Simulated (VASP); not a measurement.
# Hf2ZrGe2 (Cmmm) in VASP: single point with PBE

Aim: the single point of Hf2ZrGe2 with PBE.

Program: VASP 6.6.1. These are calculated values, not measurements. Logs are shortened: lines on timing, memory, paths and dates and some standing lists are left out, and cuts for length are marked.

### Step 1. The cell of the first run

The structure is orthorhombic, space group Cmmm (No. 65). Conventional cell: a = 5.679 Å, b = 9.207 Å, c = 4.346 Å, α = 90.00°, β = 90.00°, γ = 90.00°. Within 4.0 Å of Zr (site symmetry mmm) lie 6 Hf at 3.06 to 3.23 Å and 8 Ge at 3.47 Å. Hf (site symmetry m2m) has 4 Ge at 2.70 Å and 3 Zr at 3.06 to 3.23 Å and 3 Hf at 3.09 to 3.22 Å within 3.6 Å. Within 3.6 Å of Ge (site symmetry 2/m) lie 4 Hf at 2.70 Å and 2 Ge at 2.84 Å and 4 Zr at 3.47 Å.

The cell was generated, and may not be a known phase.

### Step 2. Single point, PBE

INCAR

```
ALGO     = Normal         # electronic algorithm
EDIFF    = 1E-6           # SCF threshold, eV
ENCUT    = 500            # plane-wave cutoff, eV
GGA      = PE             # functional
GGA_COMPAT= False        
ISIF     = 2              # what is computed and relaxed
ISMEAR   = 0              # smearing method
LASPH    = True           # aspherical terms in the spheres
LCHARG   = False          # write CHGCAR
LREAL    = False          # projectors in reciprocal space
LWAVE    = False          # write WAVECAR
NBANDS   = 38             # bands
NELM     = 120            # most SCF steps
PREC     = Accurate       # precision mode
SIGMA    = 0.2            # smearing width, eV
```

KPOINTS

```
k-points
0
Gamma
  4 4 3
```

POSCAR

```
Hf2ZrGe2
1.0
    2.8395016602     -4.6037307998      0.0000000000
    2.8395016602      4.6037307998      0.0000000000
    0.0000000000      0.0000000000      4.3463952552
Zr Hf Ge
1 2 2
Direct
    0.5000000000      0.5000000000      0.5000000000
    0.1675590418      0.8324409582      0.5000000000
    0.8324409582      0.1675590418      0.5000000000
    0.0000000000      0.5000000000      0.0000000000
    0.5000000000      0.0000000000      0.0000000000
```

Potentials or basis: VASP PAW PBE potentials, release 64 (Zr_sv, Hf_pv, Ge_d).

Command:

```sh
$ cat potpaw_PBE.64/Zr_sv/POTCAR potpaw_PBE.64/Hf_pv/POTCAR potpaw_PBE.64/Ge_d/POTCAR > POTCAR
$ mpirun -np 1 vasp_std > vasp.out
```

OUTCAR:

```text
EDIFF = 1E-6
   ENCUT = 500
   GGA = PE
   ISIF = 2
   ISMEAR = 0
   LASPH = True
   LREAL = False
   NELM = 120
   PREC = Accurate

 ion  position               nearest neighbor table
   1  0.500  0.500  0.500-   2 3.06   3 3.06   2 3.23   3 3.23   2 3.23   3 3.23
   2  0.168  0.832  0.500-   4 2.70   5 2.70   4 2.70   5 2.70   1 3.06   3 3.09   3 3.22   3 3.22
                             1 3.23   1 3.23
   3  0.832  0.168  0.500-   4 2.70   5 2.70   4 2.70   5 2.70   1 3.06   2 3.09   2 3.22   2 3.22
                             1 3.23   1 3.23
   4  0.000  0.500  0.000-   2 2.70   3 2.70   2 2.70   3 2.70   5 2.84   5 2.84
   5  0.500  0.000  0.000-   2 2.70   3 2.70   2 2.70   3 2.70   4 2.84   4 2.84

  LATTYP: Found a base centered orthorhombic cell.
 ALAT       =     5.6790033204
 B/A-ratio  =     1.6213164670
 C/A-ratio  =     0.7653447286

  Lattice vectors:

 A1 = (   2.8395016602,  -4.6037307998,   0.0000000000)
 A2 = (   2.8395016602,   4.6037307998,   0.0000000000)
 A3 = (   0.0000000000,   0.0000000000,   4.3463952552)

Analysis of symmetry for initial positions (statically):
=====================================================================
 Subroutine PRICEL returns:
 Original cell was already a primitive cell.

 Routine SETGRP: Setting up the symmetry group for a
 base centered orthorhombic supercell.

 Subroutine GETGRP returns: Found  8 space group operations
 (whereof  8 operations were pure point group operations)
 out of a pool of  8 trial point group operations.

The static configuration has the point symmetry D_2h.

Analysis of symmetry for dynamics (positions and initial velocities):
=====================================================================
 Subroutine PRICEL returns:
 Original cell was already a primitive cell.

 Routine SETGRP: Setting up the symmetry group for a
 base centered orthorhombic supercell.

 Subroutine GETGRP returns: Found  8 space group operations
 (whereof  8 operations were pure point group operations)
 out of a pool of  8 trial point group operations.

The dynamic configuration has the point symmetry D_2h.

 Subroutine INISYM returns: Found  8 space group operations
 (whereof  8 operations are pure point group operations),
 and found     1 'primitive' translations

[... 88 lines left out ...]
   NELM   =    120;   NELMIN=  2; NELMDL= -5     # of ELM steps
   EDIFF  = 0.1E-05   stopping-criterion for ELM
   LREAL  =      F    real-space projection
   EDIFFG = 0.1E-04   stopping-criterion for IOM
   NSW    =      0    number of steps for IOM
   IBRION =     -1    ionic relax: 0-MD 1-quasi-New 2-CG
   NFREE  =      0    steps in history (QN), initial steepest desc. (CG)
   ISIF   =      2    stress and relaxation
   ISYM   =      2    0-nonsym 1-usesym 2-fastsym
   POTIM  = 0.5000    time-step for ionic-motion
   TEBEG  =    0.0;   TEEND  =   0.0 temperature during run
   PSTRESS=    0.0 pullay stress
   NELECT =      60.0000    total number of electrons
   NUPDOWN=      -1.0000    fix difference up-down
   EMIN   =  10.00;   EMAX   =-10.00  energy-range for DOS
   EFERMI =   0.00;   METHOD = LEGACY
   ISMEAR =     0;   SIGMA  =   0.20  broadening in eV -4-tet -1-fermi 0-gaus
   EFERMI_NEDOS =   21; number of points for ismear=-14 and -15
   IALGO  =     38    algorithm
   IMIX   =      4    mixing-type and parameters
     AMIX     =   0.40;   BMIX     =  1.00
     AMIX_MAG =   1.60;   BMIX_MAG =  1.00
  volume/ion in A,a.u.               =      22.73       153.37
  Fermi-wavevector in a.u.,A,eV,Ry     =   1.323188  2.500462 23.821434  1.750826
  Thomas-Fermi vector in A             =   2.452814
   LORBIT       =      0    0 simple, 1 ext, 2 COOP (PROOUT), +10 PAW based schemes
   GGA     = PE    functional components
   LHFCALC =     F    Hartree Fock is set to
   AEXX    =    0.0000 exact exchange contribution
   IVDW    =     0    specifies the selected vdW correction
   LEPSILON=     F    determine dielectric tensor
   LRPA    =     F    only Hartree local field effects (RPA)
 non-spin polarized calculation
 Gauss-broadening in eV      SIGMA  =   0.20
  energy-cutoff  :      500.00
  volume of cell :      113.63
 maximum number of plane-waves:      2914
   NGX = 19   NGY = 19   NGZ = 15

 number of electron      60.0000007 magnetization

 Free energy of the ion-electron system (eV)
  ---------------------------------------------------
  ext. energy  EPLUGINS =         0.00000000
  ---------------------------------------------------
  free energy    TOTEN  =       -37.56982905 eV

  energy without entropy =      -37.49767699  energy(sigma->0) =      -37.53375302

 E-fermi :   5.6675     XC(G=0): -10.7186

 val. band max:        5.6631231473   @ k =   0.5000   0.0000   0.3333
 cond. band min:       5.6908415098   @ k =   0.5000   0.5000   0.0000
 fundamental gap:      0.0277183625
 Fermi energy:         5.6675118646

 k-point     1 :       0.0000    0.0000    0.0000
  band No.  band energies     occupation
      1     -43.7184      2.00000
      2     -25.0194      2.00000
      3     -24.9921      2.00000
      4     -24.9664      2.00000
      5     -24.9591      2.00000
      6     -24.7072      2.00000
[... 563 lines left out ...]
     37       8.9561      0.00000
     38       9.1592      0.00000

------------------------ aborting loop because EDIFF is reached ----------------------------------------

  FORCE on cell =-STRESS in cart. coord.  units (eV):
  Direction    XX          YY          ZZ          XY          YZ          ZX
  --------------------------------------------------------------------------------------
  -------------------------------------------------------------------------------------
  Total       -0.1716680     -0.1862115     -0.2379510     -0.0000000      0.0000000      0.0000000
  in kB       -2.4204090     -2.6254624     -3.3549561     -0.0000000      0.0000000      0.0000000
  external PRESSURE =      -2.8002758 kB  Pullay stress =       0.0000000 kB

 VOLUME and BASIS-vectors are now :
 -----------------------------------------------------------------------------
  energy-cutoff  :      500.00
  volume of cell :      113.63
      direct lattice vectors                 reciprocal lattice vectors
     2.839501660 -4.603730800  0.000000000     0.176087236 -0.108607567  0.000000000
     2.839501660  4.603730800  0.000000000     0.176087236  0.108607567  0.000000000
     0.000000000  0.000000000  4.346395255     0.000000000  0.000000000  0.230075716

 POSITION                                       TOTAL-FORCE (eV/Angst)
 -----------------------------------------------------------------------------------
      2.83950      0.00000      2.17320        -0.000000      0.000000     -0.000000
      2.83950      3.06094      2.17320         0.000000     -0.015904      0.000000
      2.83950     -3.06094      2.17320         0.000000      0.015904     -0.000000
      1.41975      2.30187      0.00000        -0.000000      0.000000     -0.000000
      1.41975     -2.30187      0.00000         0.000000      0.000000     -0.000000
 -----------------------------------------------------------------------------------
    total drift:                                0.000000      0.000000     -0.000000

  FREE ENERGIE OF THE ION-ELECTRON SYSTEM (eV)
  ---------------------------------------------------
  free  energy   TOTEN  =       -37.5698290528 eV

  energy  without entropy=      -37.4976769917  energy(sigma->0) =      -37.53375302
```

OSZICAR:

```text
N       E                     dE             d eps       ncg     rms          rms(c)
DAV:   1     0.632214365658E+03    0.63221E+03   -0.29517E+04  1324   0.306E+03
DAV:   2     0.635573931582E+02   -0.56866E+03   -0.55118E+03  1070   0.855E+02
DAV:   3    -0.316220209906E+02   -0.95179E+02   -0.91887E+02  1414   0.191E+02
DAV:   4    -0.395564266168E+02   -0.79344E+01   -0.77408E+01  1528   0.547E+01
DAV:   5    -0.399484854688E+02   -0.39206E+00   -0.39131E+00  1640   0.104E+01    0.660E+01
DAV:   6    -0.379141341980E+02    0.20344E+01   -0.85834E+00  1612   0.123E+01    0.371E+01
DAV:   7    -0.381743615329E+02   -0.26023E+00   -0.75402E+00  1332   0.100E+01    0.153E+01
DAV:   8    -0.375671887780E+02    0.60717E+00   -0.25696E+00  1268   0.527E+00    0.284E+00
DAV:   9    -0.375726301964E+02   -0.54414E-02   -0.15273E-01  1558   0.175E+00    0.977E-01
DAV:  10    -0.375699058581E+02    0.27243E-02   -0.15303E-02  1306   0.800E-01    0.211E-01
DAV:  11    -0.375698484369E+02    0.57421E-04   -0.15255E-03  1650   0.192E-01    0.735E-02
DAV:  12    -0.375698270539E+02    0.21383E-04   -0.14773E-04  1434   0.705E-02    0.200E-02
DAV:  13    -0.375698285775E+02   -0.15236E-05   -0.14897E-05  1352   0.222E-02    0.606E-03
DAV:  14    -0.375698290528E+02   -0.47532E-06   -0.15003E-06   898   0.790E-03
   1 F= -.37569829E+02 E0= -.37533753E+02  d E =-.721521E-01
```

Run time: 42 s. Hardware: 1 thread of Intel Xeon (Emerald Rapids), shared host; peak memory 0.24 GiB.

What came out:

```yaml
Free_energy: -37.5698 eV
Pressure: -0.3 GPa
Largest_force: 0.016 eV/Å
Band_gap_on_the_k_mesh: zero (bands 30 and 31 overlap by 0.72 eV)
```

Forces on the atoms (eV/Å):
```
Zr   0.000  0.000  0.000
Hf   0.000 -0.016  0.000
Hf   0.000  0.016  0.000
Ge   0.000  0.000  0.000
Ge   0.000  0.000  0.000
```

Stress tensor (GPa, compression positive):
```
-0.24  0.00  0.00
 0.00 -0.26  0.00
 0.00  0.00 -0.34
```

Caveat: the k points lie up to 0.48 Å⁻¹ apart, too coarse for converged energies and pressures of a metal; spin-orbit coupling is left out, which moves the levels of the heavy elements.

The gap in the log of VASP goes by the Fermi energy; the results here count the filled bands.